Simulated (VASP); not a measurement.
# Mo3H (P6_322) in VASP: a series of runs

Runs on Mo3H. Level: PBE. Tasks: relaxation of cell and atoms, single point.

Everything below comes from runs of VASP 6.6.1. Logs are shortened: lines on timing, memory, paths and dates and some standing lists are left out, and cuts for length are marked.

## 1. The cell of the first run

Symmetry: P6_322, No. 182, hexagonal system. The conventional cell has a = 4.971 Å, b = 4.971 Å, c = 4.721 Å, α = 90.00°, β = 90.00°, γ = 120.00°. Within 2.8 Å of H (site symmetry 32) lie 6 Mo at 2.09 Å. Mo (site symmetry 2) has 2 H at 2.09 Å and 12 Mo at 2.65 to 3.04 Å within 3.1 Å.

## 2. Relaxation of cell and atoms, PBE

INCAR

```
SYSTEM = Mo3H
PREC = Accurate ; ENCUT = 600
EDIFF = 1E-6 ; ISMEAR = 0
SIGMA = 0.1 ; LREAL = .FALSE.
LASPH = .TRUE. ; NELM = 60
ALGO = Normal ; ISIF = 3
LWAVE = .FALSE. ; LCHARG = .FALSE.
GGA = PE ; IBRION = 2
NSW = 100 ; EDIFFG = -0.01
```

KPOINTS

```
Automatic mesh
0
G
  6 6 8
  0 0 0
```

POSCAR

```
Mo3H
1.0
    4.9711000519      0.0000000000      0.0000000000
   -2.4855500260      4.3050989297      0.0000000000
    0.0000000000      0.0000000000      4.7210494286
H Mo
2 6
Direct
    0.3333333333      0.6666666667      0.2500000000
    0.6666666667      0.3333333333      0.7500000000
    0.6922973927      0.6922973927      0.0000000000
    0.6922973927      0.0000000000      0.5000000000
    0.0000000000      0.6922973927      0.5000000000
    0.3077026073      0.3077026073      0.5000000000
    0.3077026073      0.0000000000      0.0000000000
    0.0000000000      0.3077026073      0.0000000000
```

Potentials or basis: VASP PAW PBE potentials, release 64 (H, Mo_sv).

Run with:

```bash
$ cat potpaw_PBE.64/H/POTCAR potpaw_PBE.64/Mo_sv/POTCAR > POTCAR
$ mpirun -np 1 vasp_std > vasp.out
```

OUTCAR:

```text
SYSTEM = Mo3H
   PREC = Accurate
   ENCUT = 600
   EDIFF = 1E-6
   ISMEAR = 0
   LREAL = .FALSE.
   LASPH = .TRUE.
   NELM = 60
   ISIF = 3
   GGA = PE
   IBRION = 2
   NSW = 100
   EDIFFG = -0.01

 ion  position               nearest neighbor table
   1  0.333  0.667  0.250-   5 2.09   7 2.09   4 2.09   8 2.09   3 2.09   6 2.09
   2  0.667  0.333  0.750-   8 2.09   4 2.09   7 2.09   5 2.09   6 2.09   3 2.09
   3  0.692  0.692  0.000-   1 2.09   2 2.09   7 2.65   8 2.65   5 2.81   5 2.81   4 2.81   4 2.81
                             8 2.99   7 2.99   7 2.99   8 2.99   6 3.04   6 3.04
   4  0.692  0.000  0.500-   2 2.09   1 2.09   6 2.65   5 2.65   8 2.81   8 2.81   3 2.81   3 2.81
                             5 2.99   6 2.99   5 2.99   6 2.99   7 3.04   7 3.04
   5  0.000  0.692  0.500-   1 2.09   2 2.09   6 2.65   4 2.65   7 2.81   7 2.81   3 2.81   3 2.81
                             6 2.99   4 2.99   4 2.99   6 2.99   8 3.04   8 3.04
   6  0.308  0.308  0.500-   2 2.09   1 2.09   4 2.65   5 2.65   8 2.81   8 2.81   7 2.81   7 2.81
                             5 2.99   4 2.99   4 2.99   5 2.99   3 3.04   3 3.04
   7  0.308  0.000  0.000-   1 2.09   2 2.09   3 2.65   8 2.65   5 2.81   5 2.81   6 2.81   6 2.81
                             8 2.99   3 2.99   8 2.99   3 2.99   4 3.04   4 3.04
   8  0.000  0.308  0.000-   2 2.09   1 2.09   3 2.65   7 2.65   4 2.81   4 2.81   6 2.81   6 2.81
                             3 2.99   7 2.99   7 2.99   3 2.99   5 3.04   5 3.04

  LATTYP: Found a hexagonal cell.
 ALAT       =     4.9711000519
 C/A-ratio  =     0.9496991369

  Lattice vectors:

 A1 = (   4.9711000519,   0.0000000000,   0.0000000000)
 A2 = (  -2.4855500260,   4.3050989297,   0.0000000000)
 A3 = (   0.0000000000,   0.0000000000,   4.7210494286)

Analysis of symmetry for initial positions (statically):
=====================================================================
 Subroutine PRICEL returns:
 Original cell was already a primitive cell.

 Routine SETGRP: Setting up the symmetry group for a
 hexagonal supercell.

 Subroutine GETGRP returns: Found 12 space group operations
 (whereof  6 operations were pure point group operations)
 out of a pool of 24 trial point group operations.

The static configuration has the point symmetry D_3 .
 The point group associated with its full space group is D_6 .

Analysis of symmetry for dynamics (positions and initial velocities):
=====================================================================
 Subroutine PRICEL returns:
 Original cell was already a primitive cell.

 Routine SETGRP: Setting up the symmetry group for a
 hexagonal supercell.

 Subroutine GETGRP returns: Found 12 space group operations
 (whereof  6 operations were pure point group operations)
 out of a pool of 24 trial point group operations.

The dynamic configuration has the point symmetry D_3 .
 The point group associated with its full space group is D_6 .

 Subroutine INISYM returns: Found 12 space group operations
 (whereof  6 operations are pure point group operations),
 and found     1 'primitive' translations

----------------------------------------------------------------------------------------

                                     Primitive cell

  volume of cell :     101.0355

  direct lattice vectors                    reciprocal lattice vectors
     4.971100052  0.000000000  0.000000000     0.201162718  0.116141350  0.000000000
    -2.485550026  4.305098930  0.000000000     0.000000000  0.232282699  0.000000000
     0.000000000  0.000000000  4.721049429     0.000000000  0.000000000  0.211817312

  length of vectors
     4.971100052  4.971100052  4.721049429     0.232282699  0.232282699  0.211817312

  position of ions in fractional coordinates (direct lattice)
     0.333333333  0.666666667  0.250000000
     0.666666667  0.333333333  0.750000000
     0.692297393  0.692297393  0.000000000
     0.692297393  0.000000000  0.500000000
     0.000000000  0.692297393  0.500000000
     0.307702607  0.307702607  0.500000000
     0.307702607  0.000000000  0.000000000
     0.000000000  0.307702607  0.000000000

  ion indices of the primitive-cell ions
   primitive index   ion index
                 1           1
                 2           2
                 3           3
                 4           4
                 5           5
                 6           6
                 7           7
                 8           8

----------------------------------------------------------------------------------------

 KPOINTS: Automatic mesh

Automatic generation of k-mesh.
 Grid dimensions read from file:
 generate k-points for:    6    6    8

 Generating k-lattice:

  Cartesian coordinates                     Fractional coordinates (reciprocal lattice)
     0.033527120  0.019356892  0.000000000     0.166666667  0.000000000  0.000000000
     0.000000000  0.038713783  0.000000000     0.000000000  0.166666667  0.000000000
     0.000000000  0.000000000  0.026477164     0.000000000  0.000000000  0.125000000

  Length of vectors
     0.038713783  0.038713783  0.026477164

  Shift w.r.t. Gamma in fractional coordinates (k-lattice)
     0.000000000  0.000000000  0.000000000

 Subroutine IBZKPT returns following result:
 ===========================================

 Found     35 irreducible k-points:

 Following reciprocal coordinates:
            Coordinates               Weight
  0.000000  0.000000  0.000000      1.000000
  0.166667  0.000000  0.000000      6.000000
  0.333333  0.000000  0.000000      6.000000
  0.500000 -0.000000  0.000000      3.000000
  0.166667  0.166667  0.000000      6.000000
  0.333333  0.166667  0.000000     12.000000
[... 16 lines left out ...]
  0.166667  0.000000  0.375000     12.000000
  0.333333  0.000000  0.375000     12.000000
 [... further k-points ...]
   k-points           NKPTS =     35   k-points in BZ     NKDIM =     35   number of bands    NBANDS=     51
   number of dos      NEDOS =    301   number of ions     NIONS =      8
   total plane-waves  NPLWV =  64000
   dimension x,y,z NGX =    40 NGY =   40 NGZ =   40
   dimension x,y,z NGXF=    80 NGYF=   80 NGZF=   80
   ions per type =               2   6
   NGX,Y,Z   is equivalent  to a cutoff of  13.38, 13.38, 14.09 a.u.
   NGXF,Y,Z  is equivalent  to a cutoff of  26.75, 26.75, 28.17 a.u.
 SYSTEM =  Mo3H
   PREC   = accura    normal or accurate (medium, high low for compatibility)
   ISTART =      0    job   : 0-new  1-cont  2-samecut
   ICHARG =      2    charge: 1-file 2-atom 10-const
   ISPIN  =      1    spin polarized calculation?
   LNONCOLLINEAR =      F non collinear calculations
   LSORBIT =      F    spin-orbit coupling
   LASPH  =      T    aspherical Exc in radial PAW
   ENCUT  =  600.0 eV  44.10 Ry    6.64 a.u.   9.93  9.93  9.43*2*pi/ulx,y,z
   NELM   =     60;   NELMIN=  2; NELMDL= -5     # of ELM steps
   EDIFF  = 0.1E-05   stopping-criterion for ELM
   LREAL  =      F    real-space projection
   EDIFFG = -.1E-01   stopping-criterion for IOM
   NSW    =    100    number of steps for IOM
   IBRION =      2    ionic relax: 0-MD 1-quasi-New 2-CG
   NFREE  =      1    steps in history (QN), initial steepest desc. (CG)
   ISIF   =      3    stress and relaxation
   ISYM   =      2    0-nonsym 1-usesym 2-fastsym
   POTIM  = 0.5000    time-step for ionic-motion
   TEBEG  =    0.0;   TEEND  =   0.0 temperature during run
   PSTRESS=    0.0 pullay stress
   NELECT =      86.0000    total number of electrons
   NUPDOWN=      -1.0000    fix difference up-down
   EMIN   =  10.00;   EMAX   =-10.00  energy-range for DOS
   EFERMI =   0.00;   METHOD = LEGACY
   ISMEAR =     0;   SIGMA  =   0.10  broadening in eV -4-tet -1-fermi 0-gaus
   EFERMI_NEDOS =   21; number of points for ismear=-14 and -15
   IALGO  =     38    algorithm
   IMIX   =      4    mixing-type and parameters
     AMIX     =   0.40;   BMIX     =  1.00
     AMIX_MAG =   1.60;   BMIX_MAG =  1.00
  volume/ion in A,a.u.               =      12.63        85.23
  Fermi-wavevector in a.u.,A,eV,Ry     =   1.551492  2.931895 32.750964  2.407128
  Thomas-Fermi vector in A             =   2.656004
   LORBIT       =      0    0 simple, 1 ext, 2 COOP (PROOUT), +10 PAW based schemes
   GGA     = PE    functional components
   LHFCALC =     F    Hartree Fock is set to
   AEXX    =    0.0000 exact exchange contribution
   IVDW    =     0    specifies the selected vdW correction
   LEPSILON=     F    determine dielectric tensor
   LRPA    =     F    only Hartree local field effects (RPA)
 conjugate gradient relaxation of ions
 non-spin polarized calculation
 Gauss-broadening in eV      SIGMA  =   0.10
  energy-cutoff  :      600.00
  volume of cell :      101.04
 maximum number of plane-waves:      3408
 NGX is ok and might be reduce to    40

--------------------------------------- Ionic step        1  -------------------------------------------

 number of electron      86.0000004 magnetization

 Free energy of the ion-electron system (eV)
  ---------------------------------------------------
  ext. energy  EPLUGINS =         0.00000000
  ---------------------------------------------------
  free energy    TOTEN  =       -70.39923099 eV

  energy without entropy =      -70.36824548  energy(sigma->0) =      -70.38373823

------------------------ aborting loop because EDIFF is reached ----------------------------------------

  FORCE on cell =-STRESS in cart. coord.  units (eV):
  Direction    XX          YY          ZZ          XY          YZ          ZX
  --------------------------------------------------------------------------------------
  -------------------------------------------------------------------------------------
  Total       -0.3980694     -0.3980694      1.1268734      0.0000000      0.0000000      0.0000000
  in kB       -6.3124095     -6.3124095     17.8694635      0.0000000      0.0000000      0.0000000
  external PRESSURE =       1.7482149 kB  Pullay stress =       0.0000000 kB
[... 237 lines left out ...]
  energy  without entropy=      -70.3780833485  energy(sigma->0) =      -70.39339837

--------------------------------------- Ionic step        7  -------------------------------------------

 number of electron      86.0000014 magnetization

 Free energy of the ion-electron system (eV)
  ---------------------------------------------------
  ext. energy  EPLUGINS =         0.00000000
  ---------------------------------------------------
  free energy    TOTEN  =       -70.40915907 eV

  energy without entropy =      -70.37708485  energy(sigma->0) =      -70.39312196

 E-fermi :  11.5559     XC(G=0): -13.1517

 val. band max:       11.5441634880   @ k =   0.3333   0.0000   0.1250
 cond. band min:      11.5713794572   @ k =   0.0000   0.0000   0.1250
 fundamental gap:      0.0272159692
 Fermi energy:        11.5559319963

 k-point     1 :       0.0000    0.0000    0.0000
  band No.  band energies     occupation
      1     -49.3037      2.00000
      2     -49.1253      2.00000
      3     -49.0504      2.00000
      4     -49.0504      2.00000
      5     -49.0104      2.00000
      6     -49.0104      2.00000
[... 1285 lines left out ...]
     50      13.5271      0.00000
     51      14.0876      0.00000

 [... further k-points ...]

------------------------ aborting loop because EDIFF is reached ----------------------------------------

  FORCE on cell =-STRESS in cart. coord.  units (eV):
  Direction    XX          YY          ZZ          XY          YZ          ZX
  --------------------------------------------------------------------------------------
  -------------------------------------------------------------------------------------
  Total       -0.0277446     -0.0277446      0.0153698      0.0000000      0.0000000      0.0000000
  in kB       -0.4406226     -0.4406226      0.2440935      0.0000000      0.0000000      0.0000000
  external PRESSURE =      -0.2123839 kB  Pullay stress =       0.0000000 kB
[... 23 lines left out ...]
  FREE ENERGIE OF THE ION-ELECTRON SYSTEM (eV)
  ---------------------------------------------------
  free  energy   TOTEN  =       -70.4091590708 eV

  energy  without entropy=      -70.3770848517  energy(sigma->0) =      -70.39312196

 reached required accuracy - stopping structural energy minimisation
```

Run time: 19 min. Hardware: 1 thread of Intel Xeon 8259CL, shared host; peak memory 0.35 GiB.

Results:

```
Free energy                           : -70.4092 eV
Relaxed volume                        : 12.61 Å³/atom
Relaxed cell                          : a = 4.937 Å, b = 4.937 Å, c = 4.779 Å, α = 90.00°, β = 90.00°, γ = 120.00°
Space group after relaxing (to 0.1 Å) : P6_322 (No. 182)
Energy gained by relaxing             : 1.2 meV/atom
Ionic steps                           : 7
Pressure after relaxing               : 0.0 GPa
Band gap on the k mesh                : zero (bands 43 and 44 overlap by 1.79 eV)
```

Forces on the atoms (eV/Å):
```
H    0.000  0.000  0.000
H    0.000  0.000  0.000
Mo   0.001  0.002  0.000
Mo   0.002  0.000  0.000
Mo  -0.001  0.002  0.000
Mo  -0.001 -0.002  0.000
Mo  -0.002  0.000  0.000
Mo   0.001 -0.002  0.000
```

Step by step:
| step | energy change (eV) | largest force (eV/Å) | pressure (GPa) | volume (Å³) |
| --- | --- | --- | --- | --- |
| 1 | 0.0000 | 0.0050 | 0.17 | 101.04 |
| 2 | -0.0063 | 0.0480 | -0.30 | 101.23 |
| 3 | -0.0069 | 0.0668 | -0.46 | 101.31 |
| 4 | -0.0082 | 0.0757 | 0.58 | 100.79 |
| 5 | -0.0082 | 0.0744 | 0.42 | 100.88 |
| 6 | -0.0095 | 0.0370 | 0.21 | 100.88 |
| 7 | -0.0099 | 0.0024 | -0.02 | 100.88 |

Final structure:
```xyz
8
Lattice="4.9373 0.0000 0.0000 -2.4687 4.2758 0.0000 0.0000 0.0000 4.7787" Properties=species:S:1:pos:R:3 pbc="T T T"
H     0.0000    2.8506    1.1947
H     2.4687    1.4253    3.5841
Mo    1.7030    2.9497    0.0000
Mo    3.4060    0.0000    2.3894
Mo   -1.7030    2.9497    2.3894
Mo    0.7656    1.3261    2.3894
Mo    1.5313    0.0000    0.0000
Mo   -0.7656    1.3261    0.0000
```

(Continued in part 2 of 2.)

The gap in the log of VASP goes by the Fermi energy; the results here count the filled bands.